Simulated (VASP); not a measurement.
# P (Pm-3m) in VASP: notebook, part 2 of 2

VASP 6.6.1. The steps go on from the part before.

**3. Single point, PBEsol (13.77 Å³/atom)**

This run uses another cell than the first one, of 13.77 Å³/atom.

Input file INCAR:

```
PREC = Accurate ; ENCUT = 520
EDIFF = 1E-6 ; ISMEAR = 0
SIGMA = 0.1 ; LREAL = F
LASPH = T ; NELM = 80
ALGO = Normal ; ISIF = 2
LWAVE = F ; LCHARG = F
GGA = PS ; NBANDS = 8
```

Input file KPOINTS:

```
regular mesh
0
Gamma
  18 18 18
```

Input file POSCAR:

```
P
1.0
    2.3971429857      0.0000000000      0.0000000000
    0.0000000000      2.3971429857      0.0000000000
    0.0000000000      0.0000000000      2.3971649589
P
1
Direct
    0.0000000000      0.0000000000      0.0000000000
```

Potentials or basis: VASP PAW PBE potentials, release 64 (P).

Command:

```
cat potpaw_PBE.64/P/POTCAR > POTCAR
mpirun -np 1 vasp_std > vasp.out
```

OUTCAR:

```text
PREC = Accurate
   ENCUT = 520
   EDIFF = 1E-6
   ISMEAR = 0
   LREAL = F
   LASPH = T
   NELM = 80
   ISIF = 2
   GGA = PS

 ion  position               nearest neighbor table
   1  0.000  0.000  0.000-

  LATTYP: Found a simple cubic cell.
 ALAT       =     2.3971429857

  Lattice vectors:

 A1 = (   2.3971429857,   0.0000000000,   0.0000000000)
 A2 = (   0.0000000000,   2.3971429857,   0.0000000000)
 A3 = (   0.0000000000,   0.0000000000,   2.3971649589)

Analysis of symmetry for initial positions (statically):
=====================================================================
 Subroutine PRICEL returns:
 Original cell was already a primitive cell.

 Routine SETGRP: Setting up the symmetry group for a
 simple cubic supercell.

 Subroutine GETGRP returns: Found 48 space group operations
 (whereof 48 operations were pure point group operations)
 out of a pool of 48 trial point group operations.

The static configuration has the point symmetry O_h .

Analysis of symmetry for dynamics (positions and initial velocities):
=====================================================================
 Subroutine PRICEL returns:
 Original cell was already a primitive cell.

 Routine SETGRP: Setting up the symmetry group for a
 simple cubic supercell.

 Subroutine GETGRP returns: Found 48 space group operations
 (whereof 48 operations were pure point group operations)
 out of a pool of 48 trial point group operations.

The dynamic configuration has the point symmetry O_h .

 Subroutine INISYM returns: Found 48 space group operations
 (whereof 48 operations are pure point group operations),
 and found     1 'primitive' translations

----------------------------------------------------------------------------------------

                                     Primitive cell

  volume of cell :      13.7748
[... 107 lines left out ...]
     AMIX_MAG =   1.60;   BMIX_MAG =  1.00
  volume/ion in A,a.u.               =      13.77        92.96
  Fermi-wavevector in a.u.,A,eV,Ry     =   1.167803  2.206828 18.555132  1.363764
  Thomas-Fermi vector in A             =   2.304298
   LORBIT       =      0    0 simple, 1 ext, 2 COOP (PROOUT), +10 PAW based schemes
   GGA     = PS    functional components
   LHFCALC =     F    Hartree Fock is set to
   AEXX    =    0.0000 exact exchange contribution
   IVDW    =     0    specifies the selected vdW correction
   LEPSILON=     F    determine dielectric tensor
   LRPA    =     F    only Hartree local field effects (RPA)
 non-spin polarized calculation
 Gauss-broadening in eV      SIGMA  =   0.10
  energy-cutoff  :      520.00
  volume of cell :       13.77
 maximum number of plane-waves:       385
 NGX is ok and might be reduce to    18

 number of electron       4.9999992 magnetization

 Free energy of the ion-electron system (eV)
  ---------------------------------------------------
  ext. energy  EPLUGINS =         0.00000000
  ---------------------------------------------------
  free energy    TOTEN  =        -5.76001767 eV

  energy without entropy =       -5.75821026  energy(sigma->0) =       -5.75911396

 E-fermi :  10.3173     XC(G=0): -11.6196

 val. band max:       10.2780154769   @ k =   0.5000   0.2778   0.1111
 cond. band min:      10.3804570981   @ k =   0.5000   0.2778   0.2778
 fundamental gap:      0.1024416211
 Fermi energy:        10.3173218016

 k-point     1 :       0.0000    0.0000    0.0000
  band No.  band energies     occupation
      1      -6.6915      2.00000
      2      15.7157      0.00000
      3      15.7160      0.00000
      4      15.7160      0.00000
      5      17.1608      0.00000
      6      17.1609      0.00000
      7      25.1479      0.00000
      8      35.6554      0.00000
[... 243 lines left out ...]
 k-point    24 :       0.3333    0.1111    0.0000
  band No.  band energies     occupation
      1      -3.8272      2.00000
      2       4.7624      2.00000
      3      14.3306      0.00000
      4      17.8733      0.00000
      5      21.1930      0.00000
      6      23.9847      0.00000
      7      27.1100      0.00000
      8      27.5423      0.00000

 [... further k-points ...]

------------------------ aborting loop because EDIFF is reached ----------------------------------------

  FORCE on cell =-STRESS in cart. coord.  units (eV):
  Direction    XX          YY          ZZ          XY          YZ          ZX
  --------------------------------------------------------------------------------------
  -------------------------------------------------------------------------------------
  Total        0.3409046      0.3409046      0.3409109     -0.0000000     -0.0000000      0.0000000
  in kB       39.6513233     39.6513233     39.6520502     -0.0000000     -0.0000000      0.0000000
  external PRESSURE =      39.6515656 kB  Pullay stress =       0.0000000 kB

 VOLUME and BASIS-vectors are now :
 -----------------------------------------------------------------------------
  energy-cutoff  :      520.00
  volume of cell :       13.77
      direct lattice vectors                 reciprocal lattice vectors
     2.397142986  0.000000000  0.000000000     0.417163267  0.000000000  0.000000000
     0.000000000  2.397142986  0.000000000     0.000000000  0.417163267  0.000000000
     0.000000000  0.000000000  2.397164959     0.000000000  0.000000000  0.417159443

 POSITION                                       TOTAL-FORCE (eV/Angst)
 -----------------------------------------------------------------------------------
      0.00000      0.00000      0.00000         0.000000      0.000000      0.000000
 -----------------------------------------------------------------------------------
    total drift:                               -0.000000      0.000000      0.000000

  FREE ENERGIE OF THE ION-ELECTRON SYSTEM (eV)
  ---------------------------------------------------
  free  energy   TOTEN  =        -5.7600176707 eV

  energy  without entropy=       -5.7582102559  energy(sigma->0) =       -5.75911396
```

OSZICAR:

```text
N       E                     dE             d eps       ncg     rms          rms(c)
DAV:   1     0.126994141347E+00    0.12699E+00   -0.22316E+03  3728   0.459E+02
DAV:   2    -0.571749041550E+01   -0.58445E+01   -0.54220E+01  4968   0.495E+01
DAV:   3    -0.577219834568E+01   -0.54708E-01   -0.54687E-01  4040   0.527E+00
DAV:   4    -0.577227412362E+01   -0.75778E-04   -0.75777E-04  5488   0.209E-01
DAV:   5    -0.577227419343E+01   -0.69803E-07   -0.71141E-07  4112   0.345E-03    0.501E+00
DAV:   6    -0.576452063437E+01    0.77536E-02   -0.79912E-04  4464   0.203E-01    0.295E+00
DAV:   7    -0.575999101778E+01    0.45296E-02   -0.17907E-03  3680   0.331E-01    0.882E-02
DAV:   8    -0.576001577998E+01   -0.24762E-04   -0.40977E-05  5328   0.554E-02    0.158E-02
DAV:   9    -0.576001761465E+01   -0.18347E-05   -0.11451E-06  4120   0.882E-03    0.204E-03
DAV:  10    -0.576001767067E+01   -0.56021E-07   -0.33384E-08  2424   0.138E-03
   1 F= -.57600177E+01 E0= -.57591140E+01  d E =-.180741E-02
```

Wall time 19 s (1 thread of Intel Xeon 8259CL, shared host); peak memory 0.13 GiB.

Results:

- Free energy: -5.7600 eV
- Pressure: 4.0 GPa
- Band gap on the k mesh: zero (an odd number of electrons rules out a gap without spin polarisation)

Levels at points of the mesh, in eV from the Fermi level:
```csv
k point,band 1,band 2,band 3,band 4,band 5,band 6,band 7,band 8
"(0.00, 0.00, 0.00)",-17.01,5.40,5.40,5.40,6.84,6.84,14.83,25.34
"(0.50, 0.00, 0.00)",-12.37,-9.12,8.47,8.47,9.56,14.69,14.69,17.10
"(0.50, 0.50, 0.00)",-7.31,-5.47,-5.47,0.62,11.33,17.39,17.39,17.97
"(0.50, 0.50, 0.50)",-2.15,-2.15,-2.15,-0.89,4.53,4.53,4.53,10.81
```

Caveat: the cell stands under pressure; the PAW data sets were made with another functional, which shifts forces and pressure a little; an odd number of electrons without spin polarisation forces a metal; a magnetic or distorted state may lie lower.

The gap in the log of VASP goes by the Fermi energy; the results here count the filled bands.